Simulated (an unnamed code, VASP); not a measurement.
CuRe2 in VASP and in the unnamed code

```
Cu Re
1.0
    -1.58433    1.58433    4.18442
     1.58433   -1.58433    4.18442
     1.58433    1.58433   -4.18442
Cu Re
1 2
Direct
  0.00000 0.00000 0.00000
  0.66856 0.66856 0.00000
  0.33144 0.33144 0.00000
```

Alike in both runs: functional PBE; k mesh 20 × 20 × 20; occupations gaussian, width 0.1 eV; no spin polarisation.

The unnamed code relaxed the structure, and its values are those at the end. VASP's run is a single point on that final structure, the one shown.

|  | VASP | unnamed code |
| --- | --- | --- |
| version | VASP 6.6.1 | unnamed code |
| potentials or method | VASP PAW PBE potentials, release 64 (Cu, Re) | scalar-relativistic, plane waves, PAW |
| plane-wave cutoff (eV) | 520 | 420 |
| valence electrons in the cell | 25 | 49 |

|  | VASP | unnamed code | unnamed code less VASP |
| --- | --- | --- | --- |
| gap on the k mesh at the Fermi level (eV) | none | none | - |
| pressure (GPa) | -0.6 | 0.0 | +0.58 |
| rms of the force components (eV/Å) | 0.047 | 0.001 | -0.0462 |

A gap of «none» marks a metal or a gap that the smearing closes. The functional is the same, so the differences come from potentials, cutoffs and numerics. VASP's potentials hold 25 valence electrons a cell and the unnamed code's 49, so a difference there can come from the potentials and not from the codes.

Neither program's run includes spin-orbit coupling.

Time and hardware:

- unnamed code: 77 s of wall time on 1 thread of an Intel Xeon 6975P-C (Granite Rapids), started by `dft run input.yaml --threads 1 --pin off --max-ram 2560MiB --backend cpu --events-out ev --progress --plain --runs-dir out`.

Each time is that of a single run on a shared host, so it is rough. The unnamed code's time covers its whole relaxation, of 4 steps. The unnamed code was a development build.
